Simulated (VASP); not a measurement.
# Ga5O8 (a cell with a defect): relaxation of the atoms with PBE

Ga5O8 (a cell with a defect):

```xyz
39
Lattice="2.5290 1.4601 4.5413 -5.0580 2.9202 9.0826 0.0000 -5.8404 9.0826" Properties=species:S:1:pos:R:3 pbc="T T T"
Ga    0.0000    0.0000    8.7760
Ga    0.0000    0.0000    1.9640
Ga    0.0000    0.0000    4.8480
Ga    0.0000   -2.9202   16.2012
Ga    0.0000   -2.9202   13.3173
Ga    0.0000   -2.9202    6.5053
Ga    0.0000   -2.9202    9.3893
Ga   -2.5290    1.4601   16.2012
Ga   -2.5290    1.4601   13.3173
Ga   -2.5290    1.4601    6.5053
Ga   -2.5290    1.4601    9.3893
Ga   -2.5290   -1.4601   20.7425
Ga   -2.5290   -1.4601   17.8586
Ga   -2.5290   -1.4601   11.0466
Ga   -2.5290   -1.4601   13.9306
O     0.7665    1.5925    5.6766
O     0.9959   -1.4601    5.6766
O    -1.7624   -0.1324    5.6766
O    -0.7665   -1.5925    7.9473
O     1.7624    0.1324    7.9473
O    -0.9959    1.4601    7.9473
O     0.7665   -1.3277   10.2179
O     0.9959   -4.3803   10.2179
O    -1.7624   -3.0526   10.2179
O    -0.7665   -4.5127   12.4886
O     1.7624   -2.7878   12.4886
O    -0.9959   -1.4601   12.4886
O    -1.7624    3.0526   10.2179
O    -1.5331    0.0000   10.2179
O    -4.2914    1.3277   10.2179
O    -3.2955   -0.1324   12.4886
O    -0.7665    1.5925   12.4886
O    -3.5249    2.9202   12.4886
O    -1.7624    0.1324   14.7593
O    -1.5331   -2.9202   14.7593
O    -4.2914   -1.5925   14.7593
O    -3.2955   -3.0526   17.0299
O    -0.7665   -1.3277   17.0299
O    -3.5249    0.0000   17.0299
```

| Quantity | Value |
| --- | --- |
| Program | VASP 6.6.1 |
| Task | relaxation of the atoms |
| Functional | PBE |
| Potentials or basis | VASP PAW PBE potentials, release 64 (Ga_d, O) |
| Cutoff | 520 eV |
| k mesh | 1 × 1 × 1, shifted |
| Occupations | gaussian, width 0.01 eV |
| Spin | no spin polarisation |
| Dipole correction | no |
| Charge | -3 |
| Further INCAR settings | LREAL = Auto; ALGO = Normal; EDIFF = 1e-07; IBRION = 2; EDIFFG = -0.03; NSW = 100; NELECT = 342.0 |

* Energy gained by relaxing: 63.6 meV/atom
* Ionic steps: 18
* Largest force after relaxing: 0.029 eV/Å

Forces on the atoms (eV/Å):
```
Ga  -0.019  0.001 -0.002
Ga   0.001 -0.001 -0.021
Ga   0.002 -0.006  0.001
Ga  -0.014  0.015 -0.012
Ga  -0.003  0.013  0.005
Ga  -0.014 -0.010  0.005
Ga  -0.014 -0.005 -0.003
Ga   0.008  0.001 -0.012
Ga   0.027  0.011  0.003
Ga   0.010  0.015  0.001
Ga   0.006  0.001 -0.001
Ga   0.001  0.000 -0.021
Ga   0.001  0.004  0.004
Ga   0.000 -0.005  0.011
Ga   0.011 -0.009  0.005
O    0.005 -0.016 -0.013
O   -0.012  0.006 -0.022
O    0.006 -0.003 -0.007
O   -0.008  0.005  0.009
O   -0.005  0.011 -0.003
O    0.003  0.001  0.000
O    0.019  0.014  0.008
O    0.000 -0.001  0.014
O    0.004 -0.012 -0.002
O    0.003 -0.014  0.000
O    0.003  0.002  0.002
O    0.002 -0.014  0.013
O   -0.010  0.008  0.001
O    0.015  0.004 -0.010
O   -0.002 -0.004 -0.011
O   -0.010  0.009  0.000
O   -0.002 -0.003  0.018
O   -0.012 -0.019 -0.004
O   -0.008  0.006 -0.007
O   -0.007 -0.009 -0.006
O    0.004  0.001  0.013
O    0.018  0.004  0.013
O   -0.009 -0.004  0.015
O    0.003  0.004  0.016
```

The path:
```tsv
step	energy change (eV)	largest force (eV/Å)	pressure (GPa)
1	0.0000	3.4442	13.04
2	-1.4406	3.1665	15.01
3	-1.9115	1.1880	13.68
4	-2.2578	0.6782	13.95
5	-2.2928	0.6563	14.21
6	-2.4101	0.3057	14.33
7	-2.4117	0.3436	14.36
8	-2.4523	0.2137	14.44
9	-2.4539	0.2128	14.46
10	-2.4681	0.1884	14.48
11	-2.4681	0.1908	14.48
12	-2.4739	0.0766	14.50
13	-2.4742	0.0812	14.51
14	-2.4771	0.0477	14.49
15	-2.4772	0.0651	14.49
16	-2.4786	0.0479	14.47
17	-2.4786	0.0574	14.47
18	-2.4794	0.0291	14.46
```

Final structure:
```yaml
crystal:
  lattice:
    - [2.52898, 1.46010, 4.54131]
    - [-5.05795, 2.92021, 9.08262]
    - [0.00000, -5.84042, 9.08262]
  atoms:
    - { symbol: Ga, position: [0.64940, 0.32837, 0.33502] }
    - { symbol: Ga, position: [0.14263, 0.07507, 0.07110] }
    - { symbol: Ga, position: [0.35831, 0.17439, 0.17542] }
    - { symbol: Ga, position: [0.84307, 0.43258, 0.92883] }
    - { symbol: Ga, position: [0.64218, 0.32578, 0.81551] }
    - { symbol: Ga, position: [0.13952, 0.09416, 0.56001] }
    - { symbol: Ga, position: [0.35809, 0.17752, 0.67409] }
    - { symbol: Ga, position: [0.85315, 0.92712, 0.42851] }
    - { symbol: Ga, position: [0.64559, 0.81592, 0.32412] }
    - { symbol: Ga, position: [0.12089, 0.55955, 0.09870] }
    - { symbol: Ga, position: [0.34047, 0.67990, 0.17704] }
    - { symbol: Ga, position: [0.86484, 0.92390, 0.92480] }
    - { symbol: Ga, position: [0.64897, 0.82177, 0.82075] }
    - { symbol: Ga, position: [0.18634, 0.56299, 0.56350] }
    - { symbol: Ga, position: [0.36218, 0.67450, 0.68249] }
    - { symbol: O, position: [0.74965, 0.22265, 0.02377] }
    - { symbol: O, position: [0.44786, 0.02460, 0.37352] }
    - { symbol: O, position: [0.05958, 0.36445, 0.21419] }
    - { symbol: O, position: [0.27988, 0.26408, 0.47959] }
    - { symbol: O, position: [0.94882, 0.12214, 0.27584] }
    - { symbol: O, position: [0.55051, 0.46965, 0.12813] }
    - { symbol: O, position: [0.74678, 0.21272, 0.53441] }
    - { symbol: O, position: [0.44581, 0.02749, 0.87431] }
    - { symbol: O, position: [0.05002, 0.37665, 0.72432] }
    - { symbol: O, position: [0.24853, 0.27545, 0.96805] }
    - { symbol: O, position: [0.94226, 0.12484, 0.77945] }
    - { symbol: O, position: [0.52753, 0.48435, 0.63671] }
    - { symbol: O, position: [0.74752, 0.72319, 0.02799] }
    - { symbol: O, position: [0.43211, 0.53378, 0.36677] }
    - { symbol: O, position: [0.05540, 0.88033, 0.22076] }
    - { symbol: O, position: [0.24906, 0.77816, 0.47266] }
    - { symbol: O, position: [0.95046, 0.63989, 0.26178] }
    - { symbol: O, position: [0.55853, 0.97433, 0.12154] }
    - { symbol: O, position: [0.76008, 0.72139, 0.52549] }
    - { symbol: O, position: [0.43416, 0.52836, 0.88586] }
    - { symbol: O, position: [0.05645, 0.87644, 0.72081] }
    - { symbol: O, position: [0.25540, 0.78399, 0.96687] }
    - { symbol: O, position: [0.93572, 0.62664, 0.78148] }
    - { symbol: O, position: [0.55640, 0.96297, 0.62792] }
```

Levels at points of the mesh, in eV from the Fermi level:
```tsv
k point	band 168	band 169	band 170	band 171	band 172	band 173	band 174	band 175
(0.25, 0.25, 0.25)	-0.52	-0.42	-0.23	-0.09	3.02	5.34	5.44	5.50
```

Run time: 110 min on 1 thread of Intel Xeon 8259CL, with other jobs on the host, peak memory 0.62 GiB.

Caveat: the k points lie up to 1.17 Å⁻¹ apart, too coarse for converged energies, forces and pressures; the cell carries a net charge on a neutralising background, which shifts energy and pressure; the cell is charged against a uniform background, so pressure and absolute levels hang on convention.
